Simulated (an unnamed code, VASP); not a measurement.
Given: the input of a run of the unnamed code on HPbNO4.

File input.yaml:

```yaml
crystal:
  lattice:
    - [3.8281731803, 0.1428746018, 0.0895151496]
    - [-0.2515006199, 5.4898850568, 0.1636045304]
    - [-0.4787352045, -1.9142653821, 5.6818579036]
  atoms:
    - { symbol: H, position: [0.10913, 0.65718, 0.54463] }
    - { symbol: Pb, position: [0.61029, 0.52127, 0.151] }
    - { symbol: "N", position: [0.9158, 0.96263, 0.95867] }
    - { symbol: O, position: [0.01384, 0.13639, 0.88084] }
    - { symbol: O, position: [0.72398, 0.01057, 0.12858] }
    - { symbol: O, position: [0.00389, 0.73732, 0.87043] }
    - { symbol: O, position: [0.11927, 0.59324, 0.37651] }
kpoints:
  mp_grid: { grid: [5, 4, 4] }
scf:
  occupations: { method: fermi_dirac, width: 0.05 }
hamiltonian:
  xc: pbe
  pseudopotentials: { kind: all_electron, lapw: { basis_error: 0.003 } }
output:
  forces: true
  stress: true
  eigenvalues: true
```

Potentials or basis: all-electron LAPW, scalar-relativistic.

Command:

```bash
$ dft run input.yaml --threads 8 --pin off --max-ram 24576MiB --backend cpu --events-out ev --progress --plain --runs-dir out
```

**Question.** Translate it to VASP 6.6.1. Potentials there: VASP PAW PBE potentials, release 64 (H, Pb_d, N, O).

**Answer.** As run (the cutoff follows the program's own potentials):

INCAR

```
PREC = Accurate
ENCUT = 520
EDIFF = 1E-6
ISMEAR = -1
SIGMA = 0.05
LREAL = F
LASPH = T
NELM = 60
ALGO = Normal
ISIF = 2
LWAVE = F
LCHARG = T
GGA = PE
LELF = T
LVHAR = T
NBANDS = 31
```

The input KPOINTS:

```
Automatic mesh
0
Gamma
  5 4 4
```

File POSCAR:

```
HPbNO4
1.0
    3.8281731803      0.1428746018      0.0895151496
   -0.2515006199      5.4898850568      0.1636045304
   -0.4787352045     -1.9142653821      5.6818579036
H Pb N O
1 1 1 4
Direct
    0.1091300000      0.6571800000      0.5446300000
    0.6102900000      0.5212700000      0.1510000000
    0.9158000000      0.9626300000      0.9586700000
    0.0138400000      0.1363900000      0.8808400000
    0.7239800000      0.0105700000      0.1285800000
    0.0038900000      0.7373200000      0.8704300000
    0.1192700000      0.5932400000      0.3765100000
```

Potentials or basis: VASP PAW PBE potentials, release 64 (H, Pb_d, N, O).

The run is started by

```console
$ cat potpaw_PBE.64/H/POTCAR potpaw_PBE.64/Pb_d/POTCAR potpaw_PBE.64/N/POTCAR potpaw_PBE.64/O/POTCAR > POTCAR
$ mpirun -np 1 vasp_std > vasp.out
```

Both were run:

|  | VASP | unnamed code | unnamed code less VASP |
| --- | --- | --- | --- |
| gap on the k mesh at the Fermi level (eV) | 3.14 | 3.17 | +0.030 |
| least direct gap on the mesh (eV) | 3.21 | 3.24 | +0.033 |
| pressure (GPa) | 2.1 | 1.5 | -0.63 |
| traceless stress, the component that is largest in VASP (GPa) | -1.19 | -0.65 | +0.539 |
| rms of the force components (eV/Å) | 0.373 | 0.198 | -0.1757 |

Atom by atom the forces differ by 0.178 eV/Å (rms over components). The unnamed code ran all-electron here, and VASP with PAW potentials.

Spin-orbit coupling is off throughout. Noted on VASP's run: the standard files for N, O and F lose accuracy on very short bonds.

How long it took:

|  | unnamed code | VASP |
| --- | --- | --- |
| wall time | 60 s | not given |
| run on | 8 threads | 1 core |
| processor | Intel Xeon Platinum 8488C (Sapphire Rapids) | virtual AMD Turin |
| launch command | `dft run input.yaml --threads 8 --pin off --max-ram 24576MiB --backend cpu --events-out ev --progress --plain --runs-dir out` | `mpirun -np 1 vasp_std > vasp.out` |

Each run was timed once on a host shared with other jobs, which can slow it. A time includes anything else that the run computed. The unnamed code was a development build. These times show the scale of the cost.
